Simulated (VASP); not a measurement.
# HfO2 (R-3m) in VASP: single point with HSE06

Aim: the single point of HfO2 with HSE06.

All numbers are computed with VASP 6.6.1; they aren't measurements. Logs are shortened: lines on timing, memory, paths and dates and some standing lists are left out, and cuts for length are marked.

### Step 1. The cell of the first run

Symmetry: R-3m, No. 166, trigonal system. The conventional cell has a = 3.505 Å, b = 3.505 Å, c = 8.982 Å, α = 90.00°, β = 90.00°, γ = 120.00°. Hf (site symmetry -3m) has 8 O at 2.16 to 2.23 Å within 2.9 Å. O (site symmetry 3m) has 4 Hf at 2.16 to 2.23 Å and 6 O at 2.50 to 2.54 Å within 2.9 Å.

### Step 2. Single point, HSE06 (epitaxial 111 strain -2.0%)

POSCAR

```
HfO2
1.0
    0.0762758250      2.5548744979      2.5548744979
    2.5548744979      0.0762758250      2.5548744979
    2.5548744979      2.5548744979      0.0762758250
Hf O
1 2
Direct
    0.0000000000      0.0000000000      0.0000000000
    0.2480547567      0.2480547567      0.2480547567
    0.7519452433      0.7519452433      0.7519452433
```

INCAR.step1

```
PREC = Accurate
ENCUT = 520
EDIFF = 1E-5
ISMEAR = 0
SIGMA = 0.01
LREAL = False
LASPH = True
NELM = 60
ALGO = Normal
ISIF = 2
LWAVE = True
GGA = PE
NBANDS = 18
KPAR = 4
```

INCAR.step2

```
PREC = Accurate
ENCUT = 520
EDIFF = 1E-6
ISMEAR = 0
SIGMA = 0.01
LREAL = False
LASPH = True
NELM = 60
ALGO = Normal
ISIF = 2
LWAVE = False
LCHARG = True
GGA = PE
LHFCALC = True
HFSCREEN = 0.2079
PRECFOCK = Normal
LVHAR = True
ISTART = 1
NBANDS = 18
KPAR = 4
```

KPOINTS

```
Automatic mesh
0
Gamma
  6 6 6
```

Potentials or basis: VASP PAW PBE potentials, release 64 (Hf_pv, O).

Launch:

```console
$ cat potpaw_PBE.64/Hf_pv/POTCAR potpaw_PBE.64/O/POTCAR > POTCAR
$ cp INCAR.step1 INCAR
$ mpirun -np 4 vasp_std > vasp.out
$ cp INCAR.step2 INCAR
$ mpirun -np 4 vasp_std > vasp.out
```

OUTCAR:

```text
PREC = Accurate
   ENCUT = 520
   EDIFF = 1E-6
   ISMEAR = 0
   LREAL = False
   LASPH = True
   NELM = 60
   ISIF = 2
   GGA = PE
   LHFCALC = True
   HFSCREEN = 0.2079
   PRECFOCK = Normal
   ISTART = 1

 ion  position               nearest neighbor table
   1  0.000  0.000  0.000-   3 2.16   3 2.16   2 2.16   2 2.16   3 2.16   2 2.16   3 2.23   2 2.23

   2  0.248  0.248  0.248-   1 2.16   1 2.16   1 2.16   1 2.23
   3  0.752  0.752  0.752-   1 2.16   1 2.16   1 2.16   1 2.23

  LATTYP: Found a trigonal (rhomboedric) cell.
 ALAT       =     3.6139431929
 COS(alpha) =     0.5296189878

  Lattice vectors:

 A1 = (   0.0762758250,   2.5548744979,   2.5548744979)
 A2 = (   2.5548744979,   0.0762758250,   2.5548744979)
 A3 = (   2.5548744979,   2.5548744979,   0.0762758250)

Analysis of symmetry for initial positions (statically):
=====================================================================
 Subroutine PRICEL returns:
 Original cell was already a primitive cell.

 Routine SETGRP: Setting up the symmetry group for a
 trigonal (rhombohedral) supercell.

 Subroutine GETGRP returns: Found 12 space group operations
 (whereof 12 operations were pure point group operations)
 out of a pool of 12 trial point group operations.

The static configuration has the point symmetry D_3d.

Analysis of symmetry for dynamics (positions and initial velocities):
=====================================================================
 Subroutine PRICEL returns:
 Original cell was already a primitive cell.

 Routine SETGRP: Setting up the symmetry group for a
 trigonal (rhombohedral) supercell.

 Subroutine GETGRP returns: Found 12 space group operations
 (whereof 12 operations were pure point group operations)
 out of a pool of 12 trial point group operations.

The dynamic configuration has the point symmetry D_3d.

 Subroutine INISYM returns: Found 12 space group operations
 (whereof 12 operations are pure point group operations),
 and found     1 'primitive' translations

----------------------------------------------------------------------------------------

                                     Primitive cell

  volume of cell :      31.8601

  direct lattice vectors                    reciprocal lattice vectors
     0.076275825  2.554874498  2.554874498    -0.204693879  0.198759899  0.198759899
     2.554874498  0.076275825  2.554874498     0.198759899 -0.204693879  0.198759899
     2.554874498  2.554874498  0.076275825     0.198759899  0.198759899 -0.204693879

  length of vectors
     3.613943193  3.613943193  3.613943193     0.347721986  0.347721986  0.347721986

  position of ions in fractional coordinates (direct lattice)
     0.000000000  0.000000000  0.000000000
     0.248054757  0.248054757  0.248054757
     0.751945243  0.751945243  0.751945243

  ion indices of the primitive-cell ions
   primitive index   ion index
                 1           1
                 2           2
                 3           3

----------------------------------------------------------------------------------------

 KPOINTS: Automatic mesh

Automatic generation of k-mesh.
 Grid dimensions read from file:
 generate k-points for:    6    6    6

 Generating k-lattice:

  Cartesian coordinates                     Fractional coordinates (reciprocal lattice)
    -0.034115647  0.033126650  0.033126650     0.166666667 -0.000000000 -0.000000000
     0.033126650 -0.034115647  0.033126650    -0.000000000  0.166666667 -0.000000000
     0.033126650  0.033126650 -0.034115647    -0.000000000 -0.000000000  0.166666667

  Length of vectors
     0.057953664  0.057953664  0.057953664

  Shift w.r.t. Gamma in fractional coordinates (k-lattice)
     0.000000000  0.000000000  0.000000000

 Subroutine IBZKPT returns following result:
 ===========================================

 Found     32 irreducible k-points:

 Following reciprocal coordinates:
            Coordinates               Weight
  0.000000  0.000000  0.000000      1.000000
  0.166667  0.000000 -0.000000      6.000000
  0.333333  0.000000 -0.000000      6.000000
  0.500000  0.000000  0.000000      3.000000
  0.166667  0.166667 -0.000000      6.000000
  0.333333  0.166667 -0.000000     12.000000
[... 16 lines left out ...]
  0.500000  0.500000  0.166667      6.000000
 -0.333333  0.500000  0.166667     12.000000
 [... further k-points ...]
   k-points           NKPTS =     32   k-points in BZ     NKDIM =    216   number of bands    NBANDS=     18
   number of dos      NEDOS =    301   number of ions     NIONS =      3
   total plane-waves  NPLWV =  21952
   dimension x,y,z NGX =    28 NGY =   28 NGZ =   28
   dimension x,y,z NGXF=    56 NGYF=   56 NGZF=   56
   ions per type =               1   2
   NGX,Y,Z   is equivalent  to a cutoff of  12.88, 12.88, 12.88 a.u.
   NGXF,Y,Z  is equivalent  to a cutoff of  25.76, 25.76, 25.76 a.u.
 SYSTEM =  unknown system
   PREC   = accura    normal or accurate (medium, high low for compatibility)
   ISTART =      1    job   : 0-new  1-cont  2-samecut
   ICHARG =      0    charge: 1-file 2-atom 10-const
   ISPIN  =      1    spin polarized calculation?
   LNONCOLLINEAR =      F non collinear calculations
   LSORBIT =      F    spin-orbit coupling
   LASPH  =      T    aspherical Exc in radial PAW
   ENCUT  =  520.0 eV  38.22 Ry    6.18 a.u.   6.72  6.72  6.72*2*pi/ulx,y,z
   NELM   =     60;   NELMIN=  2; NELMDL=  0     # of ELM steps
   EDIFF  = 0.1E-05   stopping-criterion for ELM
   LREAL  =      F    real-space projection
   EDIFFG = 0.1E-04   stopping-criterion for IOM
   NSW    =      0    number of steps for IOM
   IBRION =     -1    ionic relax: 0-MD 1-quasi-New 2-CG
   NFREE  =      0    steps in history (QN), initial steepest desc. (CG)
   ISIF   =      2    stress and relaxation
   ISYM   =      3    0-nonsym 1-usesym 2-fastsym
   POTIM  = 0.5000    time-step for ionic-motion
   TEBEG  =    0.0;   TEEND  =   0.0 temperature during run
   PSTRESS=    0.0 pullay stress
   NELECT =      22.0000    total number of electrons
   NUPDOWN=      -1.0000    fix difference up-down
   EMIN   =  10.00;   EMAX   =-10.00  energy-range for DOS
   EFERMI =   0.00;   METHOD = LEGACY
   ISMEAR =     0;   SIGMA  =   0.01  broadening in eV -4-tet -1-fermi 0-gaus
   EFERMI_NEDOS =   21; number of points for ismear=-14 and -15
   IALGO  =     38    algorithm
   IMIX   =      1    mixing-type and parameters
     AMIX     =   0.40;   BMIX     =  1.00
     AMIX_MAG =   1.60;   BMIX_MAG =  1.00
  volume/ion in A,a.u.               =      10.62        71.67
  Fermi-wavevector in a.u.,A,eV,Ry     =   1.446994  2.734422 28.487763  2.093792
  Thomas-Fermi vector in A             =   2.564999
   LORBIT       =      0    0 simple, 1 ext, 2 COOP (PROOUT), +10 PAW based schemes
   GGA     = PE    functional components
   LHFCALC =     T    Hartree Fock is set to
   PRECFOCK=normal    Normal, Fast or Accurate (Low or Medium for compatibility)
   ENCUT4O =  -1.0   cutoff for four orbital integrals eV
   NKREDX  =     1    reduce k-point grid by
   NKREDY  =     1    reduce k-point grid by
   NKREDZ  =     1    reduce k-point grid by
   AEXX    =    0.2500 exact exchange contribution
   HFSCREEN=    0.2079 screening length (either q_TF or 0.3 A-1)
   HFSCREENC=   0.2079 screening length for correlation (either q_TF or 0.3 A-1)
   ENCUTFOCK=  -1.0 apply spherical cutoff to Coloumb kernel
   IVDW    =     0    specifies the selected vdW correction
   LEPSILON=     F    determine dielectric tensor
   LRPA    =     F    only Hartree local field effects (RPA)
 non-spin polarized calculation
 Gauss-broadening in eV      SIGMA  =   0.01
  energy-cutoff  :      520.00
  volume of cell :       31.86
 maximum number of plane-waves:       890
  NGX = 24; NGY = 24; NGZ = 24

 number of electron      22.0000001 magnetization

 Free energy of the ion-electron system (eV)
  ---------------------------------------------------
  ext. energy  EPLUGINS =         0.00000000
  ---------------------------------------------------
  free energy    TOTEN  =       -36.24917408 eV

  energy without entropy =      -36.24917408  energy(sigma->0) =      -36.24917408

 E-fermi :   3.4958     XC(G=0):  -9.7920

 val. band max:        3.4119718735   @ k =   0.5000   0.5000   0.0000
 cond. band min:       8.8350046441   @ k =   0.5000   0.5000   0.0000
 fundamental gap:      5.4230327706
 Fermi energy:         3.4957808094

 k-point     1 :       0.0000    0.0000    0.0000
  band No.  band energies     occupation
      1     -27.6826      2.00000
      2     -27.6654      2.00000
      3     -27.6654      2.00000
      4     -17.1784      2.00000
      5     -13.8567      2.00000
      6      -2.6157      2.00000
[... 10 lines left out ...]
     17      16.1631      0.00000
     18      18.6772      0.00000

 k-point     2 :       0.1667    0.0000   -0.0000
  band No.  band energies     occupation
      1     -27.8278      2.00000
      2     -27.6960      2.00000
      3     -27.6858      2.00000
      4     -16.7554      2.00000
      5     -14.1801      2.00000
      6      -2.2927      2.00000
[... 10 lines left out ...]
     17      15.7051      0.00000
     18      19.0800      0.00000

 k-point     3 :       0.3333    0.0000   -0.0000
  band No.  band energies     occupation
      1     -28.1257      2.00000
      2     -27.7262      2.00000
      3     -27.7250      2.00000
      4     -16.0316      2.00000
      5     -14.5656      2.00000
      6      -1.6437      2.00000
[... 10 lines left out ...]
     17      15.2100      0.00000
     18      17.9569      0.00000

 k-point     4 :       0.5000    0.0000    0.0000
  band No.  band energies     occupation
      1     -28.2644      2.00000
      2     -27.7463      2.00000
      3     -27.7394      2.00000
      4     -15.8678      2.00000
      5     -14.4929      2.00000
      6      -1.3662      2.00000
[... 375 lines left out ...]
      4     -15.2999      2.00000
      5     -14.9767      2.00000
      6      -2.0613      2.00000
[... 10 lines left out ...]
     17      16.5269      0.00000
     18      19.1717      0.00000

 k-point    23 :       0.5000    0.5000    0.1667
  band No.  band energies     occupation
      1     -28.1872      2.00000
      2     -27.8972      2.00000
      3     -27.7987      2.00000
      4     -15.1634      2.00000
      5     -14.9430      2.00000
      6      -3.0129      2.00000
[... 10 lines left out ...]
     17      17.1863      0.00000
     18      19.1586      0.00000

 k-point    24 :      -0.3333    0.5000    0.1667
  band No.  band energies     occupation
      1     -28.1803      2.00000
      2     -27.9463      2.00000
      3     -27.8359      2.00000
      4     -15.1564      2.00000
      5     -14.8238      2.00000
      6      -3.0125      2.00000
[... 10 lines left out ...]
     17      18.5117      0.00000
     18      19.1586      0.00000

 [... further k-points ...]

------------------------ aborting loop because EDIFF is reached ----------------------------------------

  FORCE on cell =-STRESS in cart. coord.  units (eV):
  Direction    XX          YY          ZZ          XY          YZ          ZX
  --------------------------------------------------------------------------------------
  -------------------------------------------------------------------------------------
  Total       -0.1808777     -0.1808777     -0.1808777     -0.4471885     -0.4471885     -0.4471885
  in kB       -9.0959623     -9.0959623     -9.0959623    -22.4881743    -22.4881743    -22.4881743
  external PRESSURE =      -9.0959623 kB  Pullay stress =       0.0000000 kB

 VOLUME and BASIS-vectors are now :
 -----------------------------------------------------------------------------
  energy-cutoff  :      520.00
  volume of cell :       31.86
      direct lattice vectors                 reciprocal lattice vectors
     0.076275825  2.554874498  2.554874498    -0.204693879  0.198759899  0.198759899
     2.554874498  0.076275825  2.554874498     0.198759899 -0.204693879  0.198759899
     2.554874498  2.554874498  0.076275825     0.198759899  0.198759899 -0.204693879

 POSITION                                       TOTAL-FORCE (eV/Angst)
 -----------------------------------------------------------------------------------
      0.00000      0.00000      0.00000         0.000000     -0.000000      0.000000
      1.28642      1.28642      1.28642         0.028644      0.028644      0.028644
      3.89961      3.89961      3.89961        -0.028644     -0.028644     -0.028644
 -----------------------------------------------------------------------------------
    total drift:                                0.000000      0.000000      0.000000

  FREE ENERGIE OF THE ION-ELECTRON SYSTEM (eV)
  ---------------------------------------------------
  free  energy   TOTEN  =       -36.2491740807 eV

  energy  without entropy=      -36.2491740807  energy(sigma->0) =      -36.24917408
```

Wall time 74 min (4 MPI ranks of AMD EPYC 9755, shared host); peak memory 0.24 GiB.

Results:

* Free energy: -36.2492 eV
* Pressure: -0.9 GPa
* Largest force: 0.050 eV/Å
* Band gap on the k mesh: 5.42 eV

Forces on the atoms (eV/Å):
```
Hf   0.000  0.000  0.000
O    0.029  0.029  0.029
O   -0.029 -0.029 -0.029
```

Levels at points of the mesh, in eV from the valence-band top:
| k point | band 7 | band 8 | band 9 | band 10 | band 11 | band 12 | band 13 | band 14 | band 15 | band 16 |
| --- | --- | --- | --- | --- | --- | --- | --- | --- | --- | --- |
| (0.00, 0.00, 0.00) | -5.86 | -5.86 | -0.71 | -0.71 | -0.60 | 5.54 | 5.54 | 7.61 | 12.46 | 12.75 |
| (0.50, 0.00, 0.00) | -4.72 | -3.38 | -3.00 | -2.15 | -1.90 | 6.21 | 6.58 | 9.06 | 10.83 | 11.26 |
| (0.50, 0.50, 0.00) | -3.94 | -3.72 | -1.86 | -1.51 | 0.00 | 5.42 | 7.42 | 8.40 | 10.01 | 10.34 |
| (0.50, 0.50, 0.50) | -4.73 | -3.23 | -3.02 | -2.05 | -2.05 | 6.26 | 6.26 | 8.40 | 10.74 | 11.59 |

Caveat: the cell differs from its parent crystal (epitaxial 111 strain -2.0%); the PAW data sets were made with another functional, which shifts forces and pressure a little; spin-orbit coupling is left out, which moves the levels of the heavy elements.
